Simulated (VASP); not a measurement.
# TiSi16 (a cell with a defect) in VASP: further runs

The runs below take TiSi16 (a cell with a defect) through single point, with PBE+D3(BJ).

Program: VASP 6.6.1. These are calculated values, not measurements. Logs are shortened: lines on timing, memory, paths and dates and some standing lists are left out, and cuts for length are marked.

**1. The cell of the first run**

The cell holds a defect, 17 atoms: a = 7.679 Å, b = 7.679 Å, c = 7.679 Å, α = 60.00°, β = 60.00°, γ = 60.00°.

**2. Single point, PBE+D3(BJ)**

File INCAR:

```
SYSTEM = TiSi16
PREC = Accurate
ENCUT = 400
EDIFF = 1E-6
ISMEAR = -1
SIGMA = 0.02
LREAL = .False.
LASPH = .True.
NELM = 120
ALGO = Normal
ISIF = 2
LWAVE = .False.
LCHARG = .False.
GGA = PE
IVDW = 12
NBANDS = 52
NELECT = 64.0
GGA_COMPAT = .False.
```

File KPOINTS:

```
Automatic mesh
0
Gamma
  2 2 2
  0 0 0
```

File POSCAR:

```
TiSi16
1.0
    0.0000000000      5.4300000000      5.4300000000
    5.4300000000      0.0000000000      5.4300000000
    5.4300000000      5.4300000000      0.0000000000
Si Ti
16 1
Direct
    0.0065081952      0.0034348987      0.0026369245
    0.1362755064      0.1253543278      0.1243860037
    0.0060026703      0.0029365562      0.4979266114
    0.1321236648      0.1252592081      0.6260641805
    0.0062232044      0.4988418048      0.0022915285
    0.1319855433      0.6269030387      0.1250479742
    0.0055852670      0.5014171271      0.5011388582
    0.1321445672      0.6263998158      0.6257230203
    0.4976285451      0.0049753223      0.0047729282
    0.6283403315      0.1160239411      0.1157018416
    0.5067304788     -0.0129906998      0.5084052486
    0.6278656538      0.1151374770      0.6517264273
    0.5065084715      0.5087845304     -0.0126782689
    0.6281680479      0.6519746777      0.1149741252
    0.5064612339      0.5083831492      0.5080490792
    0.6305148250      0.6261923573      0.6266616022
    0.6631460405      0.2827287293      0.2826679558
```

Potentials or basis: VASP PAW PBE potentials, release 64 (Si, Ti_sv).

Launch:

```console
$ cat potpaw_PBE.64/Si/POTCAR potpaw_PBE.64/Ti_sv/POTCAR > POTCAR
$ mpirun -np 1 vasp_std > vasp.out
```

OUTCAR:

```text
SYSTEM = TiSi16
   PREC = Accurate
   ENCUT = 400
   EDIFF = 1E-6
   ISMEAR = -1
   LREAL = .False.
   LASPH = .True.
   NELM = 120
   ISIF = 2
   GGA = PE
   IVDW = 12
   NELECT = 64.0
 IVDW          = 12

 ion  position               nearest neighbor table
   1  0.007  0.003  0.003-   2 2.34   6 2.36   4 2.36  10 2.38
   2  0.136  0.125  0.124-   9 2.27   1 2.34   5 2.34   3 2.34  17 2.97
   3  0.006  0.003  0.498-   2 2.34   8 2.36   4 2.36  12 2.38
   4  0.132  0.125  0.626-  11 2.35   7 2.36   3 2.36   1 2.36
   5  0.006  0.499  0.002-   2 2.34   8 2.36   6 2.36  14 2.38
   6  0.132  0.627  0.125-  13 2.35   7 2.36   1 2.36   5 2.36
   7  0.006  0.501  0.501-  16 2.35   6 2.36   8 2.36   4 2.36
   8  0.132  0.626  0.626-  15 2.35   7 2.36   3 2.36   5 2.36
   9  0.498  0.005  0.005-  10 2.21  14 2.21  12 2.22   2 2.27
  10  0.628  0.116  0.116-   9 2.21   1 2.38  17 2.38  11 2.46  13 2.46
  11  0.507  0.987  0.508-  16 2.26   4 2.35  12 2.46  10 2.46  17 2.51
  12  0.628  0.115  0.652-   9 2.22   3 2.38  17 2.39  11 2.46  15 2.47
  13  0.507  0.509  0.987-  16 2.26   6 2.35  14 2.46  10 2.46  17 2.51
  14  0.628  0.652  0.115-   9 2.21   5 2.38  17 2.39  13 2.46  15 2.47
  15  0.506  0.508  0.508-  16 2.26   8 2.35  14 2.47  12 2.47  17 2.51
  16  0.631  0.626  0.627-  15 2.26  13 2.26  11 2.26   7 2.35
  17  0.663  0.283  0.283-  10 2.38  12 2.39  14 2.39  15 2.51  13 2.51  11 2.51   2 2.97

  LATTYP: Found a face centered cubic cell.
 ALAT       =    10.8600000000

  Lattice vectors:

 A1 = (   0.0000000000,   5.4300000000,   5.4300000000)
 A2 = (   5.4300000000,   0.0000000000,   5.4300000000)
 A3 = (   5.4300000000,   5.4300000000,   0.0000000000)

Analysis of symmetry for initial positions (statically):
=====================================================================
 Subroutine PRICEL returns:
 Original cell was already a primitive cell.

 Routine SETGRP: Setting up the symmetry group for a
 face centered cubic supercell.

 Subroutine GETGRP returns: Found  1 space group operations
 (whereof  1 operations were pure point group operations)
 out of a pool of 48 trial point group operations.

The static configuration has the point symmetry C_1 .

Analysis of symmetry for dynamics (positions and initial velocities):
=====================================================================
 Subroutine PRICEL returns:
 Original cell was already a primitive cell.

 Routine SETGRP: Setting up the symmetry group for a
 face centered cubic supercell.

 Subroutine GETGRP returns: Found  1 space group operations
 (whereof  1 operations were pure point group operations)
 out of a pool of 48 trial point group operations.

The dynamic configuration has the point symmetry C_1 .

 Subroutine INISYM returns: Found  1 space group operations
 (whereof  1 operations are pure point group operations),
 and found     1 'primitive' translations

----------------------------------------------------------------------------------------

                                     Primitive cell

  volume of cell :     320.2060

  direct lattice vectors                    reciprocal lattice vectors
     0.000000000  5.430000000  5.430000000    -0.092081031  0.092081031  0.092081031
     5.430000000  0.000000000  5.430000000     0.092081031 -0.092081031  0.092081031
     5.430000000  5.430000000  0.000000000     0.092081031  0.092081031 -0.092081031

  length of vectors
     7.679179644  7.679179644  7.679179644     0.159489025  0.159489025  0.159489025

  position of ions in fractional coordinates (direct lattice)
     0.006508195  0.003434899  0.002636925
     0.136275506  0.125354328  0.124386004
     0.006002670  0.002936556  0.497926611
     0.132123665  0.125259208  0.626064181
     0.006223204  0.498841805  0.002291529
     0.131985543  0.626903039  0.125047974
[... 9 lines left out ...]
     0.630514825  0.626192357  0.626661602
     0.663146041  0.282728729  0.282667956

  ion indices of the primitive-cell ions
   primitive index   ion index
                 1           1
                 2           2
                 3           3
                 4           4
                 5           5
                 6           6
[... 9 lines left out ...]
                16          16
                17          17

----------------------------------------------------------------------------------------

 KPOINTS: Automatic mesh

Automatic generation of k-mesh.
 Grid dimensions read from file:
 generate k-points for:    2    2    2

 Generating k-lattice:

  Cartesian coordinates                     Fractional coordinates (reciprocal lattice)
    -0.046040516  0.046040516  0.046040516     0.500000000  0.000000000  0.000000000
     0.046040516 -0.046040516  0.046040516     0.000000000  0.500000000  0.000000000
     0.046040516  0.046040516 -0.046040516     0.000000000  0.000000000  0.500000000

  Length of vectors
     0.079744512  0.079744512  0.079744512

  Shift w.r.t. Gamma in fractional coordinates (k-lattice)
     0.000000000  0.000000000  0.000000000

 Subroutine IBZKPT returns following result:
 ===========================================

 Found      8 irreducible k-points:

 Following reciprocal coordinates:
            Coordinates               Weight
  0.000000  0.000000  0.000000      1.000000
  0.500000  0.000000  0.000000      1.000000
  0.000000  0.500000  0.000000      1.000000
  0.000000  0.000000  0.500000      1.000000
  0.500000  0.500000  0.500000      1.000000
  0.500000  0.500000  0.000000      1.000000
  0.000000  0.500000  0.500000      1.000000
  0.500000  0.000000  0.500000      1.000000
   k-points           NKPTS =      8   k-points in BZ     NKDIM =      8   number of bands    NBANDS=     52
   number of dos      NEDOS =    301   number of ions     NIONS =     17
   total plane-waves  NPLWV = 125000
   dimension x,y,z NGX =    50 NGY =   50 NGZ =   50
   dimension x,y,z NGXF=   100 NGYF=  100 NGZF=  100
   ions per type =              16   1
   NGX,Y,Z   is equivalent  to a cutoff of  10.82, 10.82, 10.82 a.u.
   NGXF,Y,Z  is equivalent  to a cutoff of  21.65, 21.65, 21.65 a.u.
 SYSTEM =  TiSi16
   PREC   = accura    normal or accurate (medium, high low for compatibility)
   ISTART =      0    job   : 0-new  1-cont  2-samecut
   ICHARG =      2    charge: 1-file 2-atom 10-const
   ISPIN  =      1    spin polarized calculation?
   LNONCOLLINEAR =      F non collinear calculations
   LSORBIT =      F    spin-orbit coupling
   LASPH  =      T    aspherical Exc in radial PAW
   ENCUT  =  400.0 eV  29.40 Ry    5.42 a.u.  12.52 12.52 12.52*2*pi/ulx,y,z
   NELM   =    120;   NELMIN=  2; NELMDL= -5     # of ELM steps
   EDIFF  = 0.1E-05   stopping-criterion for ELM
   LREAL  =      F    real-space projection
   EDIFFG = 0.1E-04   stopping-criterion for IOM
   NSW    =      0    number of steps for IOM
   IBRION =     -1    ionic relax: 0-MD 1-quasi-New 2-CG
   NFREE  =      0    steps in history (QN), initial steepest desc. (CG)
   ISIF   =      2    stress and relaxation
   ISYM   =      2    0-nonsym 1-usesym 2-fastsym
   POTIM  = 0.5000    time-step for ionic-motion
   TEBEG  =    0.0;   TEEND  =   0.0 temperature during run
   PSTRESS=    0.0 pullay stress
   NELECT =      64.0000    total number of electrons
   NUPDOWN=      -1.0000    fix difference up-down
   EMIN   =  10.00;   EMAX   =-10.00  energy-range for DOS
   EFERMI =   0.00;   METHOD = LEGACY
   ISMEAR =    -1;   SIGMA  =   0.02  broadening in eV -4-tet -1-fermi 0-gaus
   EFERMI_NEDOS =   21; number of points for ismear=-14 and -15
   IALGO  =     38    algorithm
   IMIX   =      4    mixing-type and parameters
     AMIX     =   0.40;   BMIX     =  1.00
     AMIX_MAG =   1.60;   BMIX_MAG =  1.00
  volume/ion in A,a.u.               =      18.84       127.11
  Fermi-wavevector in a.u.,A,eV,Ry     =   0.957176  1.808800 12.465458  0.916185
  Thomas-Fermi vector in A             =   2.086170
   LORBIT       =      0    0 simple, 1 ext, 2 COOP (PROOUT), +10 PAW based schemes
   GGA     = PE    functional components
   LHFCALC =     F    Hartree Fock is set to
   AEXX    =    0.0000 exact exchange contribution
   IVDW    =    12    specifies the selected vdW correction
   LEPSILON=     F    determine dielectric tensor
   LRPA    =     F    only Hartree local field effects (RPA)
 non-spin polarized calculation
  energy-cutoff  :      400.00
  volume of cell :      320.21
 maximum number of plane-waves:      5817
   NGX = 25   NGY = 25   NGZ = 25

 number of electron      63.9999996 magnetization

 Free energy of the ion-electron system (eV)
  ---------------------------------------------------
  ext. energy  EPLUGINS =         0.00000000
  ---------------------------------------------------
  free energy    TOTEN  =      -159.93952040 eV

  energy without entropy =     -159.92689952  energy(sigma->0) =     -159.93320996

 E-fermi :   4.6795     XC(G=0):  -9.0643

 val. band max:        4.6487315643   @ k =   0.0000   0.5000   0.5000
 cond. band min:       4.6994533294   @ k =   0.0000   0.0000   0.0000
 fundamental gap:      0.0507217650
 Fermi energy:         4.6795421989

 k-point     1 :       0.0000    0.0000    0.0000
  band No.  band energies     occupation
      1     -51.8055      2.00000
      2     -28.2148      2.00000
      3     -28.0434      2.00000
      4     -28.0421      2.00000
      5      -5.4644      2.00000
      6      -3.3895      2.00000
[... 36 lines left out ...]
     43       7.8134      0.00000
     44       7.8145      0.00000

 k-point     2 :       0.5000    0.0000    0.0000
  band No.  band energies     occupation
      1     -51.8054      2.00000
      2     -28.2148      2.00000
      3     -28.0434      2.00000
      4     -28.0421      2.00000
      5      -4.7762      2.00000
      6      -4.5950      2.00000
[... 274 lines left out ...]
 k-point     8 :       0.5000    0.0000    0.5000
  band No.  band energies     occupation
      1     -51.8054      2.00000
      2     -28.2148      2.00000
      3     -28.0434      2.00000
      4     -28.0421      2.00000
      5      -4.4424      2.00000
      6      -4.3771      2.00000
[... 36 lines left out ...]
     43       8.5605      0.00000
     44       9.1376      0.00000
 [bands above 44 left out]

------------------------ aborting loop because EDIFF is reached ----------------------------------------

 Edisp (eV)   -5.84110

 E8    (eV) :    -2.4438

  FORCE on cell =-STRESS in cart. coord.  units (eV):
  Direction    XX          YY          ZZ          XY          YZ          ZX
  --------------------------------------------------------------------------------------
  -------------------------------------------------------------------------------------
  Total    -110.43534  -110.54650  -110.63599     3.95653    -3.68377     3.89640
  in kB    -552.57239  -553.12859  -553.57636    19.79683   -18.43203    19.49597
  external pressure =     -553.09 kB  Pullay stress =        0.00 kB

 VOLUME and BASIS-vectors are now :
 -----------------------------------------------------------------------------
  energy-cutoff  :      400.00
  volume of cell :      320.21
      direct lattice vectors                 reciprocal lattice vectors
     0.000000000  5.430000000  5.430000000    -0.092081031  0.092081031  0.092081031
     5.430000000  0.000000000  5.430000000     0.092081031 -0.092081031  0.092081031
     5.430000000  5.430000000  0.000000000     0.092081031  0.092081031 -0.092081031

 POSITION                                       TOTAL-FORCE (eV/Angst)
 -----------------------------------------------------------------------------------
      0.03297      0.04966      0.05399         0.218939     -0.032948     -0.030658
      1.35609      1.41539      1.42065         0.228708     -0.226541     -0.226918
      2.71969      2.73634      0.04854         0.034123     -0.221699     -0.032156
      4.07969      4.11696      1.39759        -0.088460      0.086471     -0.182988
      2.72115      0.04623      2.74250         0.033680     -0.031829     -0.221607
      4.08309      1.39569      4.12077        -0.085232     -0.183801      0.086808
[... 9 lines left out ...]
      6.80300      6.82647      6.82392         0.035215     -0.021826     -0.017298
      3.07010      5.13577      5.13610        -1.000634      0.999008      1.007495
 -----------------------------------------------------------------------------------
    total drift:                                0.000051      0.000021      0.000006

  FREE ENERGIE OF THE ION-ELECTRON SYSTEM (eV)
  ---------------------------------------------------
  free  energy   TOTEN  =      -165.7806180735 eV

  energy  without entropy=     -165.7679971877  energy(sigma->0) =     -165.77430763
```

It took 3 min on 1 thread of Intel Xeon (Emerald Rapids), shared host; peak memory 0.38 GiB.

Results:

```yaml
Free_energy: -165.7806 eV
Largest_force: 1.736 eV/Å
Dispersion_energy_per_atom: -0.344 eV
```

Forces in eV/Å, atoms in the order of the input:
```
Si   0.219 -0.033 -0.031
Si   0.229 -0.227 -0.227
Si   0.034 -0.222 -0.032
Si  -0.088  0.086 -0.183
Si   0.034 -0.032 -0.222
Si  -0.085 -0.184  0.087
Si  -0.014  0.013  0.012
Si   0.185  0.082  0.085
Si   0.275 -0.289 -0.287
Si  -0.151 -0.198 -0.192
Si   0.046 -0.053  0.173
Si   0.200  0.129 -0.181
Si   0.048  0.170 -0.058
Si   0.191 -0.175  0.119
Si  -0.156 -0.045 -0.052
Si   0.035 -0.022 -0.017
Ti  -1.001  0.999  1.007
```

Caveat: the k points lie up to 0.50 Å⁻¹ apart, too coarse for converged energies and pressures of a metal; the cell carries a net charge on a neutralising background, which shifts energy and pressure; the cell is charged against a uniform background, so pressure and absolute levels hang on convention.

**3. Single point, PBE+D3(BJ)**

File INCAR:

```
ALGO     = Normal         # electronic algorithm
EDIFF    = 1E-6           # SCF threshold, eV
ENCUT    = 400            # plane-wave cutoff, eV
GGA      = PE             # functional
GGA_COMPAT= F            
ISIF     = 2              # what is computed and relaxed
ISMEAR   = -1             # smearing method
IVDW     = 12             # dispersion correction
LASPH    = T              # aspherical terms in the spheres
LCHARG   = F              # write CHGCAR
LREAL    = F              # projectors in reciprocal space
LWAVE    = F              # write WAVECAR
NBANDS   = 52             # bands
NELECT   = 64.0         
NELM     = 120            # most SCF steps
PREC     = Accurate       # precision mode
SIGMA    = 0.02           # smearing width, eV
```

File KPOINTS:

```
k-points
0
Gamma
  2 2 2
```

File POSCAR:

```
TiSi16
1.0
    0.0000000000      5.4300000000      5.4300000000
    5.4300000000      0.0000000000      5.4300000000
    5.4300000000      5.4300000000      0.0000000000
Si Ti
16 1
Direct
    0.0079610497     -0.0011877532     -0.0024525783
    0.1342538674      0.1241367403      0.1220404236
    0.0077068140     -0.0012408840      0.4982337017
    0.1338668508      0.1265042357      0.6209401473
    0.0078157459      0.5002663904     -0.0027862799
    0.1333736648      0.6222423573      0.1262077348
    0.0034901473      0.5000494475      0.4996380295
    0.1336708103      0.6222188766      0.6207197974
    0.5093456722     -0.0010147330     -0.0023029466
    0.6335431860      0.1167739411      0.1162505525
    0.5119591160     -0.0269718232      0.5089423573
    0.6332669429      0.1164958564      0.6370588398
    0.5114916206      0.5096658379     -0.0264730203
    0.6332039595      0.6381339779      0.1158606814
    0.5118047882      0.5097009208      0.5084904236
    0.6421454880      0.6199705341      0.6207747698
    0.4766372007      0.3423821363      0.3422618785
```

Potentials or basis: VASP PAW PBE potentials, release 64 (Si, Ti_sv).

Launch:

```console
$ cat potpaw_PBE.64/Si/POTCAR potpaw_PBE.64/Ti_sv/POTCAR > POTCAR
$ mpirun -np 1 vasp_std > vasp.out
```

It took 2.5 min on 1 thread of Intel Xeon (Emerald Rapids), shared host; peak memory 0.38 GiB.

The run converged. Its results:

```yaml
Free_energy: -165.7814 eV
Largest_force: 1.736 eV/Å
Dispersion_energy_per_atom: -0.344 eV
```

Forces in eV/Å, atoms in the order of the input:
```
Si  -0.186 -0.085 -0.084
Si   0.014 -0.014 -0.012
Si   0.084  0.183 -0.086
Si  -0.035  0.033  0.221
Si   0.087 -0.089  0.183
Si  -0.033  0.219  0.032
Si  -0.228  0.228  0.225
Si  -0.220  0.034  0.033
Si  -0.030  0.030  0.016
Si   0.163  0.048  0.057
Si  -0.182  0.184 -0.117
Si  -0.043 -0.162  0.054
Si  -0.196 -0.141  0.184
Si  -0.049  0.052 -0.175
Si   0.141  0.205  0.189
Si  -0.284  0.277  0.288
Ti   0.996 -1.004 -1.007
```

Levels at points of the mesh, in eV from the Fermi level:
```csv
k point,band 30,band 31,band 32,band 33,band 34,band 35
"(0.00, 0.00, 0.00)",0.15,0.48,0.48,0.74,1.09,1.09
"(0.50, 0.00, 0.00)",-0.48,-0.30,-0.29,-0.26,-0.13,0.98
"(0.00, 0.50, 0.00)",-0.53,-0.43,-0.34,0.47,0.51,0.80
"(0.00, 0.00, 0.50)",-0.53,-0.42,-0.33,0.47,0.52,0.80
"(0.50, 0.50, 0.50)",-0.53,-0.42,-0.34,0.47,0.51,0.80
"(0.50, 0.50, 0.00)",-0.42,-0.29,-0.21,-0.03,0.21,0.38
"(0.00, 0.50, 0.50)",-0.42,-0.29,-0.21,-0.03,0.21,0.38
"(0.50, 0.00, 0.50)",-0.42,-0.29,-0.21,-0.03,0.21,0.38
```

Caveat: the k points lie up to 0.50 Å⁻¹ apart, too coarse for converged energies and pressures of a metal; the cell carries a net charge on a neutralising background, which shifts energy and pressure; the cell is charged against a uniform background, so pressure and absolute levels hang on convention.
